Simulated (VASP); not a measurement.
Wanted: the native input for a VASP 6.6.1 run.

```yaml
Task: single point
Functional: PBE
Potentials_or_basis: VASP PAW PBE potentials, release 64 (Sr_sv, Ge_d, As)
Cutoff: 520 eV
k_mesh: 6 × 6 × 4
Occupations: gaussian, width 0.1 eV
Spin: no spin polarisation
Dipole_correction: no
Further_INCAR_settings: ALGO = Normal; EDIFF = 1e-06; NBANDS = 34
```

The structure of Sr2Ge2As lies in POSCAR:

```
Sr2Ge2As
1.0
    4.7121713200      0.0000000000      0.0000000000
   -2.3560856600      4.0808600700      0.0000000000
    0.0000000000      0.0000000000      6.2539783900
Sr Ge As
2 2 1
Direct
    0.3333333300      0.6666666700      0.8144244800
    0.6666666700      0.3333333300      0.1855755200
    0.0000000000      0.0000000000      0.1715468500
    0.0000000000      0.0000000000      0.8284531500
    0.0000000000      0.0000000000      0.5000000000
```

The cell was generated, and may not be a known phase.

One way to write it, as run:

INCAR

```
SYSTEM = Sr2Ge2As
PREC = Accurate
ENCUT = 520
EDIFF = 1E-6
ISMEAR = 0
SIGMA = 0.1
LREAL = .FALSE.
LASPH = .TRUE.
NELM = 100
ALGO = Normal
ISIF = 2
LWAVE = .FALSE.
LCHARG = .TRUE.
GGA = PE
LELF = .TRUE.
LVHAR = .TRUE.
NBANDS = 34
```

KPOINTS

```
regular mesh
0
G
  6 6 4
  0 0 0
```

Potentials or basis: VASP PAW PBE potentials, release 64 (Sr_sv, Ge_d, As).

Run with:

```bash
$ cat potpaw_PBE.64/Sr_sv/POTCAR potpaw_PBE.64/Ge_d/POTCAR potpaw_PBE.64/As/POTCAR > POTCAR
$ mpirun -np 1 vasp_std > vasp.out
```

Results of the run:

| Property | Result |
| --- | --- |
| Pressure | 31.5 GPa |
| Largest force | 3.528 eV/Å |
| Band gap on the k mesh | zero (an odd number of electrons rules out a gap without spin polarisation) |

Caveat: the stress differs along the axes, from 20 to 55 GPa; an odd number of electrons without spin polarisation forces a metal; a magnetic or distorted state may lie lower.

Run time: 97 s on 1 thread of Intel(R) Xeon(R) 6975P-C (Granite Rapids) (shared host), peak memory 0.29 GiB.
